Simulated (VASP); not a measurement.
# MnAsS4Cl (a cell with a defect) in VASP: single point with PBE

Aim: the single point of MnAsS4Cl (a cell with a defect) with PBE.

Everything below comes from runs of VASP 6.6.1. Logs are shortened: lines on timing, memory, paths and dates and some standing lists are left out, and cuts for length are marked.

### Step 1. The cell of the first run

The cell holds a defect, 7 atoms: a = 5.968 Å, b = 6.181 Å, c = 6.576 Å, α = 58.38°, β = 63.39°, γ = 88.90°.

### Step 2. Single point, PBE

POSCAR

```
MnAsS4Cl
1.0
    0.0593900000      5.9670730000      0.0615630000
    6.1776890000      0.0593900000     -0.1895470000
    3.2712090000      2.9636460000     -4.8739020000
S Mn As Cl
4 1 1 1
Direct
    0.3884500000      0.4458850000      0.7016670000
    0.5485730000      0.0901650000      0.2884160000
    0.8725760000      0.8018520000      0.7489890000
    0.1913120000      0.6525640000      0.2352340000
    0.9828710000      0.0069690000      0.0153040000
    0.2327580000      0.7697900000      0.4905660000
    0.9184480000      0.4393700000      0.1323930000
```

INCAR.step1

```
ALGO = Fast ; EDIFF = 1E-6
ENCUT = 520 ; GGA = PE
ISIF = 2 ; ISMEAR = -1
LASPH = T ; LCHARG = T
LMAXMIX = 4 ; LREAL = F
LWAVE = F ; NBANDS = 34
NELECT = 51.0 ; NELM = 100
PREC = Accurate ; SIGMA = 0.0685
```

KPOINTS.step1

```
k-points
0
Gamma
  4 4 4
```

INCAR.step2

```
ALGO = Fast ; EDIFF = 1E-6
ENCUT = 520 ; GGA = PE
ICHARG = 11 ; ISIF = 2
ISMEAR = -5 ; LASPH = T
LCHARG = F ; LMAXMIX = 4
LORBIT = 11 ; LREAL = F
LWAVE = F ; NBANDS = 34
NEDOS = 2001 ; NELECT = 51.0
NELM = 100 ; PREC = Accurate
SIGMA = 0.0685
```

KPOINTS.step2

```
k-points
0
Gamma
  6 6 6
```

Potentials or basis: VASP PAW PBE potentials, release 64 (S, Mn_pv, As, Cl).

Run with:

```
$ cat potpaw_PBE.64/S/POTCAR potpaw_PBE.64/Mn_pv/POTCAR potpaw_PBE.64/As/POTCAR potpaw_PBE.64/Cl/POTCAR > POTCAR
$ cp INCAR.step1 INCAR
$ cp KPOINTS.step1 KPOINTS
$ mpirun -np 1 vasp_std > vasp.out
$ cp INCAR.step2 INCAR
$ cp KPOINTS.step2 KPOINTS
$ mpirun -np 1 vasp_std > vasp.out
```

OUTCAR:

```text
EDIFF = 1E-6
   ENCUT = 520
   GGA = PE
   ICHARG = 11
   ISIF = 2
   ISMEAR = -5
   LASPH = T
   LORBIT = 11
   LREAL = F
   NELECT = 51.0
   NELM = 100
   PREC = Accurate

 ion  position               nearest neighbor table
   1  0.388  0.446  0.702-   6 2.23   5 2.72
   2  0.549  0.090  0.288-   6 2.09   7 2.53   5 2.64
   3  0.873  0.802  0.749-   6 2.15   7 2.47   5 2.92
   4  0.191  0.653  0.235-   6 2.25   5 2.57   7 2.62
   5  0.983  0.007  0.015-   4 2.57   2 2.64   1 2.72   3 2.92
   6  0.233  0.770  0.491-   2 2.09   3 2.15   1 2.23   4 2.25
   7  0.918  0.439  0.132-   3 2.47   2 2.53   4 2.62

  LATTYP: Found a triclinic cell.
 ALAT       =     6.1808815405
 B/A-ratio  =     1.4033365107
 C/A-ratio  =     1.0081105695
 COS(alpha) =     0.0004816475
 COS(beta)  =     0.4386798169
 COS(gamma) =     0.7258234384

  Lattice vectors:

 A1 = (   6.1776890000,   0.0593900000,  -0.1895470000)
 A2 = (   6.2370790000,   6.0264630000,  -0.1279840000)
 A3 = (   2.9064800000,  -2.9042560000,   4.6843550000)

Analysis of symmetry for initial positions (statically):
=====================================================================
 Subroutine PRICEL returns:
 Original cell was already a primitive cell.

 Routine SETGRP: Setting up the symmetry group for a
 triclinic supercell.

 Subroutine GETGRP returns: Found  1 space group operations
 (whereof  1 operations were pure point group operations)
 out of a pool of  2 trial point group operations.

The static configuration has the point symmetry C_1 .

Analysis of symmetry for dynamics (positions and initial velocities):
=====================================================================
 Subroutine PRICEL returns:
 Original cell was already a primitive cell.

 Routine SETGRP: Setting up the symmetry group for a
 triclinic supercell.

 Subroutine GETGRP returns: Found  1 space group operations
 (whereof  1 operations were pure point group operations)
 out of a pool of  2 trial point group operations.

The dynamic configuration has the point symmetry C_1 .

 Subroutine INISYM returns: Found  1 space group operations
 (whereof  1 operations are pure point group operations),
 and found     1 'primitive' translations

----------------------------------------------------------------------------------------

                                     Primitive cell

  volume of cell :     177.0968

  direct lattice vectors                    reciprocal lattice vectors
     0.059390000  5.967073000  0.061563000     0.001537516  0.166515771  0.102284235
     6.177689000  0.059390000 -0.189547000     0.165250796 -0.002771629  0.109225784
     3.271209000  2.963646000 -4.873902000    -0.006407215  0.002211075 -0.208130261

  length of vectors
     5.967686098  6.180881541  6.575631273     0.195427559  0.198105476  0.208240598

  position of ions in fractional coordinates (direct lattice)
     0.388450000  0.445885000  0.701667000
     0.548573000  0.090165000  0.288416000
     0.872576000  0.801852000  0.748989000
     0.191312000  0.652564000  0.235234000
     0.982871000  0.006969000  0.015304000
     0.232758000  0.769790000  0.490566000
     0.918448000  0.439370000  0.132393000

  ion indices of the primitive-cell ions
   primitive index   ion index
                 1           1
                 2           2
                 3           3
                 4           4
                 5           5
                 6           6
                 7           7

----------------------------------------------------------------------------------------

 KPOINTS: k-points

Automatic generation of k-mesh.
 Grid dimensions read from file:
 generate k-points for:    6    6    6

 Generating k-lattice:

  Cartesian coordinates                     Fractional coordinates (reciprocal lattice)
     0.000256253  0.027752629  0.017047372     0.166666667  0.000000000  0.000000000
     0.027541799 -0.000461938  0.018204297    -0.000000000  0.166666667  0.000000000
    -0.001067869  0.000368513 -0.034688377     0.000000000  0.000000000  0.166666667

  Length of vectors
     0.032571260  0.033017579  0.034706766

  Shift w.r.t. Gamma in fractional coordinates (k-lattice)
     0.000000000  0.000000000  0.000000000

 TETIRR: Found    648 inequivalent tetrahedra from     1296

 Subroutine IBZKPT returns following result:
 ===========================================

 Found    112 irreducible k-points:

 Following reciprocal coordinates:
            Coordinates               Weight
  0.000000  0.000000  0.000000      1.000000
  0.166667 -0.000000 -0.000000      2.000000
  0.333333 -0.000000 -0.000000      2.000000
  0.500000 -0.000000  0.000000      1.000000
 -0.000000  0.166667 -0.000000      2.000000
  0.166667  0.166667 -0.000000      2.000000
[... 16 lines left out ...]
  0.333333 -0.000000  0.166667      2.000000
  0.500000 -0.000000  0.166667      2.000000
 [... further k-points ...]
   k-points           NKPTS =    112   k-points in BZ     NKDIM =    112   number of bands    NBANDS=     34
   number of dos      NEDOS =   2001   number of ions     NIONS =      7
   total plane-waves  NPLWV = 115200
   dimension x,y,z NGX =    48 NGY =   48 NGZ =   50
   dimension x,y,z NGXF=    96 NGYF=   96 NGZF=  100
   ions per type =               4   1   1   1
   NGX,Y,Z   is equivalent  to a cutoff of  13.37, 12.91, 12.64 a.u.
   NGXF,Y,Z  is equivalent  to a cutoff of  26.74, 25.82, 25.28 a.u.
 SYSTEM =  unknown system
   PREC   = accura    normal or accurate (medium, high low for compatibility)
   ISTART =      0    job   : 0-new  1-cont  2-samecut
   ICHARG =     11    charge: 1-file 2-atom 10-const
   ISPIN  =      1    spin polarized calculation?
   LNONCOLLINEAR =      F non collinear calculations
   LSORBIT =      F    spin-orbit coupling
   LASPH  =      T    aspherical Exc in radial PAW
   ENCUT  =  520.0 eV  38.22 Ry    6.18 a.u.  11.10 11.49 12.23*2*pi/ulx,y,z
   NELM   =    100;   NELMIN=  2; NELMDL=  0     # of ELM steps
   EDIFF  = 0.1E-05   stopping-criterion for ELM
   LREAL  =      F    real-space projection
   EDIFFG = 0.1E-04   stopping-criterion for IOM
   NSW    =      0    number of steps for IOM
   IBRION =     -1    ionic relax: 0-MD 1-quasi-New 2-CG
   NFREE  =      0    steps in history (QN), initial steepest desc. (CG)
   ISIF   =      2    stress and relaxation
   ISYM   =      2    0-nonsym 1-usesym 2-fastsym
   POTIM  = 0.5000    time-step for ionic-motion
   TEBEG  =    0.0;   TEEND  =   0.0 temperature during run
   PSTRESS=    0.0 pullay stress
   NELECT =      51.0000    total number of electrons
   NUPDOWN=      -1.0000    fix difference up-down
   EMIN   =  10.00;   EMAX   =-10.00  energy-range for DOS
   EFERMI =   0.00;   METHOD = LEGACY
   ISMEAR =    -5;   SIGMA  =   0.07  broadening in eV -4-tet -1-fermi 0-gaus
   EFERMI_NEDOS =   21; number of points for ismear=-14 and -15
   IALGO  =     68    algorithm
   IMIX   =      4    mixing-type and parameters
     AMIX     =   0.40;   BMIX     =  1.00
     AMIX_MAG =   1.60;   BMIX_MAG =  1.00
  volume/ion in A,a.u.               =      25.30       170.73
  Fermi-wavevector in a.u.,A,eV,Ry     =   1.081089  2.042962 15.901849  1.168753
  Thomas-Fermi vector in A             =   2.217096
   LORBIT       =     11    0 simple, 1 ext, 2 COOP (PROOUT), +10 PAW based schemes
   GGA     = PE    functional components
   LHFCALC =     F    Hartree Fock is set to
   AEXX    =    0.0000 exact exchange contribution
   IVDW    =     0    specifies the selected vdW correction
   LEPSILON=     F    determine dielectric tensor
   LRPA    =     F    only Hartree local field effects (RPA)
 non-spin polarized calculation
 RMM-DIIS sequential band-by-band and
 Fermi weights with tetrahedron method with Bloechl corrections
  energy-cutoff  :      520.00
  volume of cell :      177.10
 maximum number of plane-waves:      4798
 NGX is ok and might be reduce to    48

 number of electron      50.9999997 magnetization

 Free energy of the ion-electron system (eV)
  ---------------------------------------------------
  ext. energy  EPLUGINS =         0.00000000
  ---------------------------------------------------
  free energy    TOTEN  =       -21.34117849 eV

  energy without entropy =      -21.34117849  energy(sigma->0) =      -21.34117849

 E-fermi :   3.2502     XC(G=0):  -8.8058

 val. band max:        3.2582040396   @ k =   0.5000   0.5000   0.1667
 cond. band min:       3.2409745816   @ k =   0.0000   0.0000   0.0000
 fundamental gap:     -0.0172294580
 Fermi energy:         3.2502184795

 k-point     1 :       0.0000    0.0000    0.0000
  band No.  band energies     occupation
      1     -44.4339      2.00000
      2     -44.4035      2.00000
      3     -44.2533      2.00000
      4     -13.4373      2.00000
      5     -11.9027      2.00000
      6     -10.1677      2.00000
[... 26 lines left out ...]
     33       7.5347      0.00000
     34       8.2793      0.00000

 k-point     2 :       0.1667   -0.0000   -0.0000
  band No.  band energies     occupation
      1     -44.4339      2.00000
      2     -44.4035      2.00000
      3     -44.2533      2.00000
      4     -13.3809      2.00000
      5     -12.0249      2.00000
      6     -10.1336      2.00000
[... 26 lines left out ...]
     33       7.3868      0.00000
     34       8.2176      0.00000
[... 775 lines left out ...]
     33       7.2505      0.00000
     34       8.2956      0.00000

 k-point    24 :       0.5000   -0.0000    0.1667
  band No.  band energies     occupation
      1     -44.4339      2.00000
      2     -44.4035      2.00000
      3     -44.2533      2.00000
      4     -13.1687      2.00000
      5     -12.3695      2.00000
      6     -10.2255      2.00000
[... 26 lines left out ...]
     33       7.4059      0.00000
     34       8.2403      0.00000

 [... further k-points ...]
[... 5 lines left out ...]
  --------------------------------------------------------------------------------------
  -------------------------------------------------------------------------------------
  Total       15.0565905     18.5130936     19.4497266      3.6366057     -0.9303595      2.7857341
  in kB      136.2155268    167.4861784    175.9598067     32.9000220     -8.4168731     25.2022684
  external PRESSURE =     159.8871706 kB  Pullay stress =       0.0000000 kB

 VOLUME and BASIS-vectors are now :
 -----------------------------------------------------------------------------
  energy-cutoff  :      520.00
  volume of cell :      177.10
      direct lattice vectors                 reciprocal lattice vectors
     0.059390000  5.967073000  0.061563000     0.001537516  0.166515771  0.102284235
     6.177689000  0.059390000 -0.189547000     0.165250796 -0.002771629  0.109225784
     3.271209000  2.963646000 -4.873902000    -0.006407215  0.002211075 -0.208130261

 POSITION                                       TOTAL-FORCE (eV/Angst)
 -----------------------------------------------------------------------------------
      5.07291      4.42388     -3.48046        -1.570240     -0.687584     -0.585947
      1.53306      4.13349     -1.38903         0.210079      1.157403      1.400790
      7.45551      7.47408     -3.74877         2.038638     -1.074180      1.105743
      4.81220      1.87748     -1.25842         1.682153     -0.988586      0.188082
      0.15149      5.91063     -0.01540         0.007186      0.586648     -0.472377
      6.37409      2.88847     -2.52255        -1.817525     -0.251927      0.488095
      3.20192      5.89891     -0.67201        -0.550291      1.258227     -2.124386
 -----------------------------------------------------------------------------------
    total drift:                                0.010946     -0.014694      0.006087

  FREE ENERGIE OF THE ION-ELECTRON SYSTEM (eV)
  ---------------------------------------------------
  free  energy   TOTEN  =       -21.3411784934 eV

  energy  without entropy=      -21.3411784934  energy(sigma->0) =      -21.34117849

 total charge

# of ion       s       p       d       tot
------------------------------------------
    1        1.366   2.362   0.000   3.728
    2        1.384   2.367   0.000   3.750
    3        1.377   2.344   0.000   3.721
    4        1.383   2.315   0.000   3.698
    5        0.192   6.092   5.186  11.470
    6        1.218   1.499   0.187   2.903
    7        1.640   3.516   0.000   5.156
--------------------------------------------------
tot          8.560  20.494   5.373  34.426
```

Wall time 6.2 min (1 thread of Intel Xeon 6975P-C (Granite Rapids), shared host); peak memory 0.77 GiB.

Results:

```
Valence electrons inside the program's atomic spheres : S 3.73, 3.75, 3.72, 3.70; Mn 11.47; As 2.90; Cl 5.16
```

Caveat: the cell carries a net charge on a neutralising background, which shifts energy and pressure; the cell is charged against a uniform background, so pressure and absolute levels hang on convention; an odd number of electrons without spin polarisation forces a metal; a magnetic or distorted state may lie lower; the run has no spin polarisation; semilocal functionals often make such compounds metallic where correlation or magnetic order opens a gap, which also shifts bond lengths; tetrahedron occupations give inexact forces and stress in metals.
